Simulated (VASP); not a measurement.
# Sb (P1) in VASP: single point with PBE

Aim: the single point of Sb with PBE.

All numbers are computed with VASP 6.6.1; they aren't measurements. Logs are shortened: lines on timing, memory, paths and dates and some standing lists are left out, and cuts for length are marked.

### Step 1. The cell of the first run

The typed cell holds 12 atoms: a = 6.927 Å, b = 6.834 Å, c = 10.050 Å, α = 94.21°, β = 92.80°, γ = 119.43°.

### Step 2. Single point, PBE

File INCAR:

```
SYSTEM = Sb
ALGO = Normal ; EDIFF = 1E-6
ENCUT = 520 ; GGA = PE
ISIF = 2 ; ISMEAR = 0
LASPH = .True. ; LCHARG = .False.
LREAL = .False. ; LWAVE = .False.
NBANDS = 42 ; NELM = 80
PREC = Accurate ; SIGMA = 0.1
```

File KPOINTS:

```
k-points
0
Gamma
  2 2 2
  0 0 0
```

File POSCAR:

```
Sb
1.0
   -5.5547199184     -3.6891767667     -1.8773379988
    0.4037726097      6.5918465191     -1.7582055638
    5.3885666354     -3.1907711348     -7.8607591663
Sb
12
Direct
    0.6793211147      0.1677040480      0.8765121173
    0.1794166506      0.6679309596      0.3765584350
    0.2081120367      0.9390155983      0.7833009504
    0.7082359203      0.4390801602      0.2830795890
    0.2380168655      0.0900128487      0.5174774448
    0.7382861839      0.5899332262      0.0172714168
    0.8206608630      0.3322166462      0.6234112247
    0.3207930053      0.8323134022      0.1234467895
    0.2916761031      0.5607667746      0.7169162541
    0.7919204077      0.0609897506      0.2167308219
    0.2618891516      0.4099905424      0.9827246165
    0.7616716977      0.9100460430      0.4825703399
```

Potentials or basis: VASP PAW PBE potentials, release 64 (Sb).

Command:

```
$ cat potpaw_PBE.64/Sb/POTCAR > POTCAR
$ mpirun -np 1 vasp_std > vasp.out
```

OUTCAR:

```text
SYSTEM = Sb
   EDIFF = 1E-6
   ENCUT = 520
   GGA = PE
   ISIF = 2
   ISMEAR = 0
   LASPH = .True.
   LREAL = .False.
   NELM = 80
   PREC = Accurate

 ion  position               nearest neighbor table
   1  0.679  0.168  0.877-   7 2.88   3 2.91   6 2.95  11 3.59   8 3.66  10 3.67
   2  0.179  0.668  0.377-   8 2.88   4 2.91   5 2.95  12 3.59   7 3.66   9 3.68
   3  0.208  0.939  0.783-   1 2.91   5 2.91   9 2.95  11 3.51   8 3.67
   4  0.708  0.439  0.283-   2 2.91   6 2.91  10 2.95  12 3.51   7 3.67
   5  0.238  0.090  0.517-  12 2.89   3 2.91   2 2.95   9 3.51   7 3.59
   6  0.738  0.590  0.017-  11 2.89   4 2.91   1 2.95  10 3.51   8 3.59
   7  0.821  0.332  0.623-   1 2.88   9 2.91  12 2.95   5 3.59   2 3.66   4 3.67
   8  0.321  0.832  0.123-   2 2.88  10 2.91  11 2.95   6 3.59   1 3.66   3 3.67
   9  0.292  0.561  0.717-   7 2.91  11 2.91   3 2.95   5 3.51   2 3.68
  10  0.792  0.061  0.217-   8 2.91  12 2.91   4 2.95   6 3.51   1 3.67
  11  0.262  0.410  0.983-   6 2.89   9 2.91   8 2.95   3 3.51   1 3.59
  12  0.762  0.910  0.483-   5 2.89  10 2.91   7 2.95   4 3.51   2 3.59

  LATTYP: Found a triclinic cell.
 ALAT       =     6.8342343870
 B/A-ratio  =     1.7388176089
 C/A-ratio  =     1.4705866132
 COS(alpha) =     0.0136740227
 COS(beta)  =     0.0733259017
 COS(gamma) =     0.8615125770

  Lattice vectors:

 A1 = (  -0.4037726097,  -6.5918465191,   1.7582055638)
 A2 = (  -5.9584925281, -10.2810232858,  -0.1191324350)
 A3 = (   5.3885666354,  -3.1907711348,  -7.8607591663)

Analysis of symmetry for initial positions (statically):
=====================================================================
 Subroutine PRICEL returns:
 Original cell was already a primitive cell.

 Routine SETGRP: Setting up the symmetry group for a
 triclinic supercell.

 Subroutine GETGRP returns: Found  1 space group operations
 (whereof  1 operations were pure point group operations)
 out of a pool of  2 trial point group operations.

The static configuration has the point symmetry C_1 .

Analysis of symmetry for dynamics (positions and initial velocities):
=====================================================================
 Subroutine PRICEL returns:
 Original cell was already a primitive cell.

 Routine SETGRP: Setting up the symmetry group for a
 triclinic supercell.

 Subroutine GETGRP returns: Found  1 space group operations
 (whereof  1 operations were pure point group operations)
 out of a pool of  2 trial point group operations.

The dynamic configuration has the point symmetry C_1 .

 Subroutine INISYM returns: Found  1 space group operations
 (whereof  1 operations are pure point group operations),
 and found     1 'primitive' translations

----------------------------------------------------------------------------------------

                                     Primitive cell

  volume of cell :     411.3362

  direct lattice vectors                    reciprocal lattice vectors
    -5.554719918 -3.689176767 -1.877337999    -0.139610738 -0.015316543 -0.089486291
     0.403772610  6.591846519 -1.758205564    -0.055938608  0.130745793 -0.091417229
     5.388566635 -3.190771135 -7.860759166     0.045854110 -0.025585780 -0.085395531

  length of vectors
     6.927433619  6.834234387 10.050333601     0.166533934  0.169058274  0.100247834

  position of ions in fractional coordinates (direct lattice)
     0.679321115  0.167704048  0.876512117
     0.179416651  0.667930960  0.376558435
     0.208112037  0.939015598  0.783300950
     0.708235920  0.439080160  0.283079589
     0.238016866  0.090012849  0.517477445
     0.738286184  0.589933226  0.017271417
     0.820660863  0.332216646  0.623411225
     0.320793005  0.832313402  0.123446790
     0.291676103  0.560766775  0.716916254
     0.791920408  0.060989751  0.216730822
     0.261889152  0.409990542  0.982724617
     0.761671698  0.910046043  0.482570340

  ion indices of the primitive-cell ions
   primitive index   ion index
                 1           1
                 2           2
                 3           3
                 4           4
                 5           5
                 6           6
                 7           7
                 8           8
                 9           9
                10          10
                11          11
                12          12

----------------------------------------------------------------------------------------

 KPOINTS: k-points

Automatic generation of k-mesh.
 Grid dimensions read from file:
 generate k-points for:    2    2    2

 Generating k-lattice:

  Cartesian coordinates                     Fractional coordinates (reciprocal lattice)
    -0.069805369 -0.007658272 -0.044743146     0.500000000  0.000000000  0.000000000
    -0.027969304  0.065372896 -0.045708614     0.000000000  0.500000000  0.000000000
     0.022927055 -0.012792890 -0.042697766     0.000000000 -0.000000000  0.500000000

  Length of vectors
     0.083266967  0.084529137  0.050123917

  Shift w.r.t. Gamma in fractional coordinates (k-lattice)
     0.000000000  0.000000000  0.000000000

 Subroutine IBZKPT returns following result:
 ===========================================

 Found      8 irreducible k-points:

 Following reciprocal coordinates:
            Coordinates               Weight
  0.000000  0.000000  0.000000      1.000000
  0.500000  0.000000 -0.000000      1.000000
  0.000000  0.500000 -0.000000      1.000000
  0.500000  0.500000 -0.000000      1.000000
 -0.000000  0.000000  0.500000      1.000000
  0.500000  0.000000  0.500000      1.000000
  0.000000  0.500000  0.500000      1.000000
  0.500000  0.500000  0.500000      1.000000
   k-points           NKPTS =      8   k-points in BZ     NKDIM =      8   number of bands    NBANDS=     42
   number of dos      NEDOS =    301   number of ions     NIONS =     12
   total plane-waves  NPLWV = 233280
   dimension x,y,z NGX =    54 NGY =   54 NGZ =   80
   dimension x,y,z NGXF=   108 NGYF=  108 NGZF=  160
   ions per type =              12
   NGX,Y,Z   is equivalent  to a cutoff of  12.96, 13.14, 13.23 a.u.
   NGXF,Y,Z  is equivalent  to a cutoff of  25.92, 26.27, 26.47 a.u.
 SYSTEM =  Sb
   PREC   = accura    normal or accurate (medium, high low for compatibility)
   ISTART =      0    job   : 0-new  1-cont  2-samecut
   ICHARG =      2    charge: 1-file 2-atom 10-const
   ISPIN  =      1    spin polarized calculation?
   LNONCOLLINEAR =      F non collinear calculations
   LSORBIT =      F    spin-orbit coupling
   LASPH  =      T    aspherical Exc in radial PAW
   ENCUT  =  520.0 eV  38.22 Ry    6.18 a.u.  12.88 12.71 18.69*2*pi/ulx,y,z
   NELM   =     80;   NELMIN=  2; NELMDL= -5     # of ELM steps
   EDIFF  = 0.1E-05   stopping-criterion for ELM
   LREAL  =      F    real-space projection
   EDIFFG = 0.1E-04   stopping-criterion for IOM
   NSW    =      0    number of steps for IOM
   IBRION =     -1    ionic relax: 0-MD 1-quasi-New 2-CG
   NFREE  =      0    steps in history (QN), initial steepest desc. (CG)
   ISIF   =      2    stress and relaxation
   ISYM   =      2    0-nonsym 1-usesym 2-fastsym
   POTIM  = 0.5000    time-step for ionic-motion
   TEBEG  =    0.0;   TEEND  =   0.0 temperature during run
   PSTRESS=    0.0 pullay stress
   NELECT =      60.0000    total number of electrons
   NUPDOWN=      -1.0000    fix difference up-down
   EMIN   =  10.00;   EMAX   =-10.00  energy-range for DOS
   EFERMI =   0.00;   METHOD = LEGACY
   ISMEAR =     0;   SIGMA  =   0.10  broadening in eV -4-tet -1-fermi 0-gaus
   EFERMI_NEDOS =   21; number of points for ismear=-14 and -15
   IALGO  =     38    algorithm
   IMIX   =      4    mixing-type and parameters
     AMIX     =   0.40;   BMIX     =  1.00
     AMIX_MAG =   1.60;   BMIX_MAG =  1.00
  volume/ion in A,a.u.               =      34.28       231.32
  Fermi-wavevector in a.u.,A,eV,Ry     =   0.861773  1.628515 10.104406  0.742653
  Thomas-Fermi vector in A             =   1.979477
   LORBIT       =      0    0 simple, 1 ext, 2 COOP (PROOUT), +10 PAW based schemes
   GGA     = PE    functional components
   LHFCALC =     F    Hartree Fock is set to
   AEXX    =    0.0000 exact exchange contribution
   IVDW    =     0    specifies the selected vdW correction
   LEPSILON=     F    determine dielectric tensor
   LRPA    =     F    only Hartree local field effects (RPA)
 non-spin polarized calculation
 Gauss-broadening in eV      SIGMA  =   0.10
  energy-cutoff  :      520.00
  volume of cell :      411.34
 maximum number of plane-waves:     11126
 NGX is ok and might be reduce to    54

 number of electron      60.0000000 magnetization

 Free energy of the ion-electron system (eV)
  ---------------------------------------------------
  ext. energy  EPLUGINS =         0.00000000
  ---------------------------------------------------
  free energy    TOTEN  =       -48.80080205 eV

  energy without entropy =      -48.79620846  energy(sigma->0) =      -48.79850525

 E-fermi :   5.5558     XC(G=0):  -8.9068

 val. band max:        5.4468089944   @ k =   0.5000   0.5000  -0.0000
 cond. band min:       5.6760284844   @ k =   0.5000   0.0000   0.5000
 fundamental gap:      0.2292194901
 Fermi energy:         5.5558265359

 k-point     1 :       0.0000    0.0000    0.0000
  band No.  band energies     occupation
      1      -6.4331      2.00000
      2      -5.2771      2.00000
      3      -5.0769      2.00000
      4      -4.0205      2.00000
      5      -3.6847      2.00000
      6      -3.5179      2.00000
[... 34 lines left out ...]
     41       8.4617      0.00000
     42       8.8691      0.00000
[... 274 lines left out ...]
      2      -5.5760      2.00000
      3      -5.1003      2.00000
      4      -5.0991      2.00000
      5      -3.5160      2.00000
      6      -3.5149      2.00000
[... 34 lines left out ...]
     41       8.2604      0.00000
     42       8.2626      0.00000

------------------------ aborting loop because EDIFF is reached ----------------------------------------

  FORCE on cell =-STRESS in cart. coord.  units (eV):
  Direction    XX          YY          ZZ          XY          YZ          ZX
  --------------------------------------------------------------------------------------
  -------------------------------------------------------------------------------------
  Total        0.1363390      0.1116813      0.3066254      0.0975791      0.0551643     -0.1200461
  in kB        0.5310480      0.4350049      1.1943231      0.3800760      0.2148681     -0.4675862
  external PRESSURE =       0.7201253 kB  Pullay stress =       0.0000000 kB

 VOLUME and BASIS-vectors are now :
 -----------------------------------------------------------------------------
  energy-cutoff  :      520.00
  volume of cell :      411.34
      direct lattice vectors                 reciprocal lattice vectors
    -5.554719918 -3.689176767 -1.877337999    -0.139610738 -0.015316543 -0.089486291
     0.403772610  6.591846519 -1.758205564    -0.055938608  0.130745793 -0.091417229
     5.388566635 -3.190771135 -7.860759166     0.045854110 -0.025585780 -0.085395531

 POSITION                                       TOTAL-FORCE (eV/Angst)
 -----------------------------------------------------------------------------------
      1.01742     -4.19741     -8.46022        -0.007967     -0.039795     -0.007403
      1.30219      2.53949     -4.47122        -0.004576     -0.039488     -0.008053
      3.44401      2.92275     -8.19902         0.028029      0.016872     -0.011417
     -2.23137     -0.62170     -4.32681         0.027911      0.015133     -0.015848
      1.50269     -1.93589     -4.67286        -0.033824      0.015214     -0.014431
     -3.76971      1.10997     -2.55900        -0.031510      0.020001     -0.015308
     -1.06511     -2.82680     -7.02525         0.009369      0.041759      0.008580
     -0.78065      3.90913     -3.03600         0.008485      0.039018      0.009566
      2.46939      0.33293     -7.16902        -0.031848     -0.013560      0.013061
     -3.20640     -3.21104     -3.29760        -0.028667     -0.017058      0.011213
      4.00630     -1.39921     -8.93746         0.033030     -0.018398      0.014795
     -1.26306      1.64917     -6.82333         0.031568     -0.019698      0.015243
 -----------------------------------------------------------------------------------
    total drift:                                0.000000      0.000003     -0.000001

  FREE ENERGIE OF THE ION-ELECTRON SYSTEM (eV)
  ---------------------------------------------------
  free  energy   TOTEN  =       -48.8008020535 eV

  energy  without entropy=      -48.7962084564  energy(sigma->0) =      -48.79850525
```

Run time: 2.5 min. Hardware: 1 thread of Intel Xeon Platinum 8488C (Sapphire Rapids), shared host; peak memory 0.52 GiB.

What came out:

| Property | Result |
| --- | --- |
| Free energy | -48.8008 eV |
| Pressure | 0.1 GPa |
| Largest force | 0.044 eV/Å |

Forces in eV/Å, atoms in the order of the input:
```
Sb  -0.008 -0.040 -0.007
Sb  -0.005 -0.039 -0.008
Sb   0.028  0.017 -0.011
Sb   0.028  0.015 -0.016
Sb  -0.034  0.015 -0.014
Sb  -0.032  0.020 -0.015
Sb   0.009  0.042  0.009
Sb   0.008  0.039  0.010
Sb  -0.032 -0.014  0.013
Sb  -0.029 -0.017  0.011
Sb   0.033 -0.018  0.015
Sb   0.032 -0.020  0.015
```

Caveat: the k points lie up to 0.53 Å⁻¹ apart; spin-orbit coupling is left out, which moves the levels of the heavy elements.
